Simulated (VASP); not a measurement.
# Fe in VASP: notebook, part 2 of 2

VASP 6.6.1.

## (3) Relaxation of cell and atoms, PBEsol, collinear spin, ferromagnetic start

This run uses another cell than the first one, of 11.44 Å³/atom, 1.027 times its volume.

INCAR reads:

```
  PREC = Accurate
  ENCUT = 600
  EDIFF = 1E-7
  ISMEAR = 0
  SIGMA = 0.1
  LREAL = F
  LASPH = T
  NELM = 150
  ALGO = Normal
  ISIF = 3
  LWAVE = F
  LCHARG = F
  ISPIN = 2
  MAGMOM = 2.52
  LORBIT = 11
  LMAXMIX = 4
  GGA = PS
  IBRION = 2
  NSW = 90
  EDIFFG = -0.04
```

KPOINTS reads:

```
Automatic mesh
0
Gamma
  8 8 8
```

POSCAR reads:

```
Fe
1.0
    0.0000000000      1.9417396906      1.9651051623
    1.4984397099      0.0000000000      1.9651051623
    1.4984397099      1.9417396906      0.0000000000
Fe
1
Direct
    0.0000000000      0.0000000000      0.0000000000
```

Potentials or basis: VASP PAW PBE potentials, release 64 (Fe).

The run is started by

```sh
cat potpaw_PBE.64/Fe/POTCAR > POTCAR
mpirun -np 1 vasp_std > vasp.out
```

OUTCAR:

```text
PREC = Accurate
   ENCUT = 600
   EDIFF = 1E-7
   ISMEAR = 0
   LREAL = F
   LASPH = T
   NELM = 150
   ISIF = 3
   ISPIN = 2
   LORBIT = 11
   GGA = PS
   IBRION = 2
   NSW = 90
   EDIFFG = -0.04

 ion  position               nearest neighbor table
   1  0.000  0.000  0.000-

  LATTYP: Found a face centered orthorhombic cell.
 ALAT       =     2.9968794198
 B/A-ratio  =     1.2958410524
 C/A-ratio  =     1.3114342535

  Lattice vectors:

 A1 = (   0.0000000000,   1.9417396906,   1.9651051623)
 A2 = (   1.4984397099,   0.0000000000,   1.9651051623)
 A3 = (   1.4984397099,   1.9417396906,   0.0000000000)

Analysis of symmetry for initial positions (statically):
=====================================================================
 Subroutine PRICEL returns:
 Original cell was already a primitive cell.

 Routine SETGRP: Setting up the symmetry group for a
 face centered orthorhombic supercell.

 Subroutine GETGRP returns: Found  8 space group operations
 (whereof  8 operations were pure point group operations)
 out of a pool of  8 trial point group operations.

The static configuration has the point symmetry D_2h.

Analysis of symmetry for dynamics (positions and initial velocities):
=====================================================================
 Subroutine PRICEL returns:
 Original cell was already a primitive cell.

 Routine SETGRP: Setting up the symmetry group for a
 face centered orthorhombic supercell.

 Subroutine GETGRP returns: Found  8 space group operations
 (whereof  8 operations were pure point group operations)
 out of a pool of  8 trial point group operations.

[... 406 lines left out ...]

 number of electron       7.9999998 magnetization       2.0000956

 Free energy of the ion-electron system (eV)
  ---------------------------------------------------
  ext. energy  EPLUGINS =         0.00000000
  ---------------------------------------------------
  free energy    TOTEN  =        -8.91021192 eV

  energy without entropy =       -8.90415050  energy(sigma->0) =       -8.90718121

 E-fermi :   6.3091     XC(G=0): -13.5993

 val. band max:        6.2801514479   @ k =  -0.3750   0.3750   0.1250
 cond. band min:       6.3312884151   @ k =   0.3750   0.0000   0.3750
 fundamental gap:      0.0511369671
 Fermi energy:         6.3091036309

 spin component 1

 k-point     1 :       0.0000    0.0000    0.0000
  band No.  band energies     occupation
      1      -2.5812      1.00000
      2       3.8799      1.00000
      3       3.8912      1.00000
      4       3.9061      1.00000
      5       5.2451      1.00000
      6       5.2465      1.00000
      7      31.6985      0.00000
      8      31.7487      0.00000
      9      31.7852      0.00000
[... 265 lines left out ...]
 k-point    24 :       0.3750   -0.0000    0.1250
  band No.  band energies     occupation
      1       0.9497      1.00000
      2       3.0470      1.00000
      3       3.5203      1.00000
      4       5.0554      1.00000
      5       5.5144      1.00000
      6       6.4183      0.06133
      7      20.0420      0.00000
      8      23.8595      0.00000
      9      28.3116      0.00000

 [... further k-points ...]

 spin component 2

 k-point     1 :       0.0000    0.0000    0.0000
  band No.  band energies     occupation
      1      -2.3490      1.00000
      2       5.5983      1.00000
      3       5.6145      1.00000
      4       5.6350      1.00000
      5       7.7519      0.00000
      6       7.7541      0.00000
      7      31.6005      0.00000
      8      31.6513      0.00000
      9      31.6884      0.00000
[... 304 lines left out ...]
  FREE ENERGIE OF THE ION-ELECTRON SYSTEM (eV)
  ---------------------------------------------------
  free  energy   TOTEN  =        -8.9102119248 eV

  energy  without entropy=       -8.9041504980  energy(sigma->0) =       -8.90718121

 reached required accuracy - stopping structural energy minimisation

 total charge

# of ion       s       p       d       tot
------------------------------------------
    1        0.512   0.593   6.291   7.396

 magnetization (x)

# of ion       s       p       d       tot
------------------------------------------
    1       -0.015  -0.056   2.055   1.984
```

OSZICAR:

```text
N       E                     dE             d eps       ncg     rms          rms(c)
DAV:   1     0.172863077354E+02    0.17286E+02   -0.44885E+03  3500   0.120E+03
DAV:   2    -0.970451050711E+01   -0.26991E+02   -0.25488E+02  3458   0.136E+02
DAV:   3    -0.100658224189E+02   -0.36131E+00   -0.35801E+00  3818   0.215E+01
[... 80 lines left out ...]
DAV:   6    -0.891021162953E+01   -0.23280E-05   -0.17493E-05  3987   0.454E-02    0.110E-02
DAV:   7    -0.891021226545E+01   -0.63592E-06   -0.20616E-06  3482   0.207E-02    0.654E-03
DAV:   8    -0.891021204691E+01    0.21854E-06   -0.46552E-07  3451   0.930E-03    0.167E-03
DAV:   9    -0.891021192458E+01    0.12233E-06   -0.26669E-08  1747   0.225E-03    0.572E-04
DAV:  10    -0.891021192476E+01   -0.17883E-09   -0.46635E-09  1722   0.932E-04
   8 F= -.89102119E+01 E0= -.89071812E+01  d E =-.184005E-02  mag=     2.0001
```

CONTCAR:

```text
Fe
   1.00000000000000
    -0.0000000000000000    1.9689428844572330    1.9632252116856883
     1.3898473585636844    0.0000000000000000    1.9632252116856883
     1.3898473585636844    1.9689428844572330    0.0000000000000000
  Fe
     1
Direct
     0.0000000000000000    0.0000000000000000    0.0000000000000000

  0.00000000E+00  0.00000000E+00  0.00000000E+00
```

Wall time 63 s (1 thread of Intel Xeon Platinum 8375C at 2.90GHz (Ice Lake), shared host); peak memory 0.16 GiB.

What came out:

| Property | Result |
| --- | --- |
| Free energy | -8.9102 eV |
| Relaxed volume | 10.74 Å³/atom |
| Relaxed cell | a = 2.780 Å, b = 2.405 Å, c = 2.410 Å, α = 70.54°, β = 54.65°, γ = 54.81° |
| Space group after relaxing (to 0.05 Å) | Im-3m (No. 229) |
| Energy gained by relaxing | 40.3 meV/atom |
| Ionic steps | 8 |
| Pressure after relaxing | 0.0 GPa |
| Band gap on the k mesh | zero (filled and empty bands overlap) |
| Net moment | 2.00 μB per cell |
| Site moments | Fe +1.98 μB |
| Valence electrons inside the program's atomic spheres | Fe 7.40 |

Step by step:
```csv
step,energy change (eV),largest force (eV/Å),pressure (GPa),volume (Å³)
1,0.0000,0.0000,-8.33,11.44
2,-0.0221,0.0000,7.16,10.48
3,-0.0251,0.0000,1.44,10.71
4,-0.0252,0.0000,2.03,10.68
5,-0.0372,0.0000,3.05,10.62
6,-0.0385,0.0000,3.79,10.59
7,-0.0358,0.0000,-5.48,10.99
8,-0.0403,0.0000,-0.02,10.74
```

Final structure:
```
Fe
1.0
     0.00000    1.96894    1.96323
     1.38985    0.00000    1.96323
     1.38985    1.96894    0.00000
Fe
1
Direct
  0.00000 0.00000 0.00000
```

Caveat: the k points lie up to 0.40 Å⁻¹ apart in the final cell; the PAW data sets were made with another functional, which shifts forces and pressure a little.

## (4) Single point, PBEsol

This run uses another cell than the first one: it holds 2 atoms, not 1.

INCAR reads:

```
SYSTEM = Fe
ALGO = Normal
EDIFF = 1E-6
ENCUT = 600
GGA = PS
GGA_COMPAT = .False.
ISIF = 2
ISMEAR = 0
LASPH = .True.
LCHARG = .True.
LELF = .True.
LREAL = .False.
LVHAR = .True.
LWAVE = .False.
NBANDS = 23
NELM = 120
PREC = Accurate
SIGMA = 0.1
```

KPOINTS reads:

```
k-points
0
Gamma
  10 10 10
  0 0 0
```

POSCAR reads:

```
Fe
1.0
   -1.2257060327      1.2257060327      3.6252759088
    1.2257060327     -1.2257060327      3.6252759088
    1.2257060327      1.2257060327     -3.6252759088
Fe
2
Direct
    0.8517717394      0.8517717394      0.0000000000
    0.1482282606      0.1482282606      0.0000000000
```

Potentials or basis: VASP PAW PBE potentials, release 64 (Fe_sv).

The run is started by

```sh
cat potpaw_PBE.64/Fe_sv/POTCAR > POTCAR
mpirun -np 1 vasp_std > vasp.out
```

It took 1.8 min on 1 thread of Intel Xeon Platinum 8259CL at 2.50GHz (Skylake/Cascade Lake), shared host; peak memory 0.2 GiB.

It converged, with:

```
Free energy            : -17.2251 eV
Pressure               : -3.8 GPa
Largest force          : 0.026 eV/Å
Band gap on the k mesh : zero (band 16 reaches 13.82 eV, above the bottom of band 17 at 11.68 eV)
```

Forces in eV/Å, atoms in the order of the input:
```
Fe   0.000  0.000 -0.026
Fe   0.000  0.000  0.026
```

Stress tensor (GPa, compression positive):
```
-3.62  0.00  0.00
 0.00 -3.62  0.00
 0.00  0.00 -4.01
```

Levels at points of the mesh, in eV from the Fermi level:
| k point | band 14 | band 15 | band 16 | band 17 | band 18 | band 19 |
| --- | --- | --- | --- | --- | --- | --- |
| (0.00, 0.00, 0.00) | -0.86 | -0.86 | -0.16 | -0.08 | -0.08 | 1.13 |
| (0.50, 0.00, 0.00) | -1.51 | -1.14 | -0.32 | 0.51 | 1.13 | 2.17 |
| (0.50, 0.50, 0.00) | -1.13 | 1.00 | 1.27 | 1.37 | 1.46 | 3.45 |
| (0.50, 0.50, 0.50) | -1.87 | -1.48 | -0.03 | 0.98 | 1.19 | 1.31 |

Caveat: the k points lie up to 0.36 Å⁻¹ apart; the PAW data sets were made with another functional, which shifts forces and pressure a little; the run has no spin polarisation.

## (5) Overview

| task | potentials or basis | spin | cell | k mesh | cutoff (eV) | second run | gap on the mesh (eV) | pressure (GPa) | moment (μB) |
| --- | --- | --- | --- | --- | --- | --- | --- | --- | --- |
| single point | VASP PAW PBE potentials, release 64 (Fe) | collinear, ferromagnetic start | a = 2.589 Å, angles 125.3, 125.3, 81.1°, 1 atom | 24 × 24 × 24 | 520 | - | none | 0.1 | 2.28 |
| relaxation of cell and atoms | VASP PAW PBE potentials, release 64 (Fe) | collinear, ferromagnetic start | relaxed from a = 2.763, b = 2.471, c = 2.453 Å, angles 68.3, 56.2, 55.6°, 1 atom | 8 × 8 × 8 | 600 | - | none | 0.0 | 2.00 |
| single point | VASP PAW PBE potentials, release 64 (Fe_sv) | off | a = 4.018 Å, angles 144.5, 144.5, 51.1°, 2 atoms | 10 × 10 × 10 | 600 | valence_matched | none | -3.8 | - |

Alike in all rows: level PBEsol; smearing gaussian 0.1 eV.

Caveats: some runs use coarse meshes; the PAW data sets were made with another functional, which shifts forces and pressure a little.

Absolute energies hang on the potentials; compare differences alone.
